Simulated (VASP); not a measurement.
Fe:

```
CELL_PARAMETERS angstrom
-1.34982 1.34982 1.34982
1.34982 -1.34982 1.34982
1.34982 1.34982 -1.34982
ATOMIC_POSITIONS crystal
Fe 0.00000 0.00000 0.00000
```

Base run:

| Item | Value |
| --- | --- |
| Program | VASP 6.6.1 |
| Functional | LDA |
| Potentials or basis | VASP PAW LDA potentials, release 64 (Fe) |
| Cutoff | 600 eV |
| k mesh | 16 × 16 × 16 |
| Occupations | methfessel-paxton, width 0.01 eV |
| Spin | no spin polarisation |

Its results: band gap on the k mesh zero (bands 4 and 5 overlap by 2.29 eV); pressure -1.5 GPa.

Q: The run is repeated on the same cell with these changes: occupations from methfessel-paxton, width 0.01 eV to gaussian, width 0.3 eV. What comes out?

A: Band gap on the k mesh zero (bands 4 and 5 overlap by 2.29 eV); pressure 0.2 GPa.

Caveats: the run has no spin polarisation; so wide a smearing shifts energies and pressures (at least some runs).

Timing: of two timed runs behind this (LDA single point), the shorter needed 25 s of wall time and the longer 33 s, on one MPI rank of Intel Xeon 8481C. Launch command: `mpirun -np 1 vasp_std > vasp.out`. The hosts were shared with other jobs.
